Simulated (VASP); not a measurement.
# Te2W in VASP: notebook, part 2 of 2

VASP 6.6.1. The steps go on from the part before.

## 4. Single point, PBE+D3(BJ)

INCAR

```
PREC = Accurate ; ENCUT = 400
EDIFF = 1E-6 ; ISMEAR = 0
SIGMA = 0.02 ; LREAL = False
LASPH = True ; NELM = 120
ALGO = Normal ; ISIF = 2
LWAVE = False ; LCHARG = True
LDIPOL = True ; IDIPOL = 3
DIPOL = 0.5 0.5 0.500 ; GGA = PE
IVDW = 12 ; LELF = True
LVHAR = True ; LVACPOTAV = True
NBANDS = 20 ; GGA_COMPAT = False
NELMDL = -8
```

KPOINTS

```
Automatic mesh
0
Gamma
  9 9 1
```

POSCAR

```
Te2W
1.0
    3.4510000000      0.0000000000      0.0000000000
   -1.7255000000      2.9886536685      0.0000000000
    0.0000000000      0.0000000000     32.0000000000
W Te
1 2
Direct
    0.0000000000      0.0000000000      0.5000000000
    0.3333333333      0.6666666667      0.5607031250
    0.3333333333      0.6666666667      0.4392968750
```

Potentials or basis: VASP PAW PBE potentials, release 64 (W_sv, Te).

On the command line:

```
$ cat potpaw_PBE.64/W_sv/POTCAR potpaw_PBE.64/Te/POTCAR > POTCAR
$ mpirun -np 1 vasp_std > vasp.out
```

OUTCAR:

```text
PREC = Accurate
   ENCUT = 400
   EDIFF = 1E-6
   ISMEAR = 0
   LREAL = False
   LASPH = True
   NELM = 120
   ISIF = 2
   GGA = PE
   IVDW = 12
   NELMDL = -8
 IVDW          = 12

 ion  position               nearest neighbor table
   1  0.000  0.000  0.500-   2 2.78   3 2.78   2 2.78   3 2.78   2 2.78   3 2.78
   2  0.333  0.667  0.561-   1 2.78   1 2.78   1 2.78
   3  0.333  0.667  0.439-   1 2.78   1 2.78   1 2.78

  LATTYP: Found a hexagonal cell.
 ALAT       =     3.4510000000
 C/A-ratio  =     9.2726745871

  Lattice vectors:

 A1 = (   3.4510000000,   0.0000000000,   0.0000000000)
 A2 = (  -1.7255000000,   2.9886536685,   0.0000000000)
 A3 = (   0.0000000000,   0.0000000000,  32.0000000000)

Analysis of symmetry for initial positions (statically):
=====================================================================
 Subroutine PRICEL returns:
 Original cell was already a primitive cell.

 Routine SETGRP: Setting up the symmetry group for a
 hexagonal supercell.

 Subroutine GETGRP returns: Found 12 space group operations
 (whereof 12 operations were pure point group operations)
 out of a pool of 24 trial point group operations.

[... 157 lines left out ...]

 val. band max:       -1.6400634487   @ k =   0.3333   0.3333   0.0000
 cond. band min:      -0.5602557872   @ k =   0.2222   0.1111   0.0000
 fundamental gap:      1.0798076614
 Fermi energy:        -1.4721616683

 k-point     1 :       0.0000    0.0000    0.0000
  band No.  band energies     occupation
      1     -75.6293      2.00000
      2     -39.8740      2.00000
      3     -39.7253      2.00000
      4     -39.7253      2.00000
      5     -14.7511      2.00000
      6     -13.8687      2.00000
[... 265 lines left out ...]
     19       3.4580      0.00000
     20       5.0713      0.00000

------------------------ aborting loop because EDIFF is reached ----------------------------------------

 Edisp (eV)   -1.17379

 E8    (eV) :    -0.5852

  FORCE on cell =-STRESS in cart. coord.  units (eV):
  Direction    XX          YY          ZZ          XY          YZ          ZX
  --------------------------------------------------------------------------------------
  -------------------------------------------------------------------------------------
  Total      -0.48186    -0.48186    -4.71122     0.00000    -0.00000    -0.00000
  in kB      -2.33916    -2.33916   -22.87036     0.00000    -0.00000    -0.00000
  external pressure =       -9.18 kB  Pullay stress =        0.00 kB

 VOLUME and BASIS-vectors are now :
 -----------------------------------------------------------------------------
  energy-cutoff  :      400.00
  volume of cell :      330.04
      direct lattice vectors                 reciprocal lattice vectors
     3.451000000  0.000000000  0.000000000     0.289771081  0.167299412  0.000000000
    -1.725500000  2.988653669  0.000000000     0.000000000  0.334598823  0.000000000
     0.000000000  0.000000000 32.000000000     0.000000000  0.000000000  0.031250000

 POSITION                                       TOTAL-FORCE (eV/Angst)
 -----------------------------------------------------------------------------------
      0.00000      0.00000     16.00000        -0.000000      0.000000      0.000000
     -0.00000      1.99244     17.94250         0.000000     -0.000000     -1.207841
     -0.00000      1.99244     14.05750         0.000000      0.000000      1.207841
 -----------------------------------------------------------------------------------
    total drift:                                0.000000     -0.000000     -0.000000

  FREE ENERGIE OF THE ION-ELECTRON SYSTEM (eV)
  ---------------------------------------------------
  free  energy   TOTEN  =       -20.4471827847 eV

  energy  without entropy=      -20.4471827847  energy(sigma->0) =      -20.44718278

 vacuum level on the upper side and lower side of the slab         2.833         2.833
```

stdout:

```text
POSCAR found type information on POSCAR W Te
 POSCAR found :  2 types and       3 ions
 scaLAPACK will be used
 LDA part: xc-table for (Slater+PW92), standard interpolation
 POSCAR, INCAR and KPOINTS ok, starting setup
 FFT: planning ... GRIDC
 FFT: planning ... GRID_SOFT
 FFT: planning ... GRID
 WAVECAR not read
 entering main loop
 -----------------------------------------------------------------------------
|                                                                             |
|           W    W    AA    RRRRR   N    N  II  N    N   GGGG   !!!           |
|           W    W   A  A   R    R  NN   N  II  NN   N  G    G  !!!           |
|           W    W  A    A  R    R  N N  N  II  N N  N  G       !!!           |
|           W WW W  AAAAAA  RRRRR   N  N N  II  N  N N  G  GGG   !            |
|           WW  WW  A    A  R   R   N   NN  II  N   NN  G    G                |
|           W    W  A    A  R    R  N    N  II  N    N   GGGG   !!!           |
|                                                                             |
|     Did not find any points to average over, which means that no vacuum     |
|     field-free region was found. Please increase the size of  your cell     |
|     in the dimension of the dipole correction to obtain accurate            |
|     workfunction values.                                                    |
|                                                                             |
 -----------------------------------------------------------------------------
```

It took 94 s on 1 thread of Intel Xeon (Emerald Rapids), shared host; peak memory 0.37 GiB.

Results:

* Free energy: -20.4472 eV
* Largest force: 1.208 eV/Å
* Band gap on the k mesh: 1.08 eV (least direct gap 1.50 eV)
* Dispersion energy per atom: -0.391 eV

Forces in eV/Å, atoms in the order of the input:
```
W    0.000  0.000  0.000
Te   0.000  0.000 -1.208
Te   0.000  0.000  1.208
```

Caveat: spin-orbit coupling is left out, which moves the levels of the heavy elements.

## 5. Overview

| cell | gap on the mesh (eV) | largest force (eV/Å) |
| --- | --- | --- |
| a = 3.451, b = 3.451, c = 32.000 Å, angles 90.0, 90.0, 120.0°, 3 atoms, atomic positions A | 1.17 | 0.73 |
| a = 3.334, b = 3.334, c = 32.000 Å, angles 90.0, 90.0, 120.0°, 3 atoms, atomic positions B | 1.51 | 1.99 |
| a = 3.451, b = 3.451, c = 32.000 Å, angles 90.0, 90.0, 120.0°, 3 atoms, atomic positions C | 1.08 | 1.21 |

Alike in all rows: task single point; level PBE+D3(BJ); potentials or basis VASP PAW PBE potentials, release 64 (W_sv, Te); no spin polarisation; k mesh 9 × 9 × 1; cutoff (eV) 400; smearing gaussian 0.02 eV.

Caveats: spin-orbit coupling is left out, which moves the levels of the heavy elements.

Total energies depend on the potentials used, so only differences within one code and one set of settings carry meaning.
